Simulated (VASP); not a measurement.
Write the native input for VASP 6.6.1 that does the following.

| Quantity | Value |
| --- | --- |
| Task | single point |
| Functional | PBE |
| Dispersion | D3(BJ) |
| Potentials or basis | VASP PAW PBE potentials, release 64 (Rb_sv, Hg, H, F) |
| Cutoff | 520 eV |
| k mesh | 10 × 10 × 4 |
| Occupations | gaussian, width 0.1 eV |
| Spin | no spin polarisation |
| Dipole correction | no |
| k mesh for the DOS | 15 × 15 × 6 |
| Occupations for the DOS | tetrahedron |
| Further INCAR settings | ALGO = Normal; EDIFF = 1e-06 |

The system is Rb2HgHF2.

```
CELL_PARAMETERS angstrom
3.67939 0.00000 0.00000
0.00000 3.67939 0.00000
0.00000 0.00000 12.71275
ATOMIC_POSITIONS crystal
Rb 0.00000 0.00000 0.13541
Rb 0.00000 0.00000 0.86459
Hg 0.00000 0.00000 0.50000
H 0.50000 0.50000 0.00000
F 0.00000 0.00000 0.67699
F 0.00000 0.00000 0.32301
```

These files were run (other wordings do the same):

POSCAR

```
Rb2HgHF2
1.0
    3.6793853841      0.0000000000      0.0000000000
    0.0000000000      3.6793853841      0.0000000000
    0.0000000000      0.0000000000     12.7127494399
Rb Hg H F
2 1 1 2
Direct
    0.0000000000      0.0000000000      0.1354119278
    0.0000000000      0.0000000000      0.8645880722
    0.0000000000      0.0000000000      0.5000000000
    0.5000000000      0.5000000000      0.0000000000
    0.0000000000      0.0000000000      0.6769877772
    0.0000000000      0.0000000000      0.3230122228
```

INCAR.step1

```
SYSTEM = Rb2HgHF2
PREC = Accurate ; ENCUT = 520
EDIFF = 1E-6 ; ISMEAR = 0
SIGMA = 0.1 ; LREAL = .FALSE.
LASPH = .TRUE. ; NELM = 100
ALGO = Normal ; ISIF = 2
LWAVE = .FALSE. ; LCHARG = .TRUE.
GGA = PE ; IVDW = 12
NBANDS = 32
```

KPOINTS.step1

```
Automatic mesh
0
G
  10 10 4
  0 0 0
```

INCAR.step2

```
SYSTEM = Rb2HgHF2
PREC = Accurate ; ENCUT = 520
EDIFF = 1E-6 ; ISMEAR = -5
SIGMA = 0.1 ; LREAL = .FALSE.
LASPH = .TRUE. ; NELM = 100
ALGO = Normal ; ISIF = 2
LWAVE = .FALSE. ; LCHARG = .FALSE.
GGA = PE ; IVDW = 12
LORBIT = 11 ; NEDOS = 1001
ICHARG = 11
```

KPOINTS.step2

```
Automatic mesh
0
G
  15 15 6
  0 0 0
```

Potentials or basis: VASP PAW PBE potentials, release 64 (Rb_sv, Hg, H, F).

Command:

```sh
$ cat potpaw_PBE.64/Rb_sv/POTCAR potpaw_PBE.64/Hg/POTCAR potpaw_PBE.64/H/POTCAR potpaw_PBE.64/F/POTCAR > POTCAR
$ cp INCAR.step1 INCAR
$ cp KPOINTS.step1 KPOINTS
$ mpirun -np 1 vasp_std > vasp.out
$ cp INCAR.step2 INCAR
$ cp KPOINTS.step2 KPOINTS
$ mpirun -np 1 vasp_std > vasp.out
```

It gave:

- Valence electrons inside the program's atomic spheres: Rb 7.33; Hg 10.29; H 0.49; F 6.04
- Dispersion energy per atom: -0.117 eV

Caveat: an odd number of electrons without spin polarisation forces a metal; a magnetic or distorted state may lie lower.

Wall time 10 min on 1 thread of Intel(R) Xeon(R) Platinum 8488C (Sapphire Rapids), with other jobs on the host, peak memory 0.77 GiB.
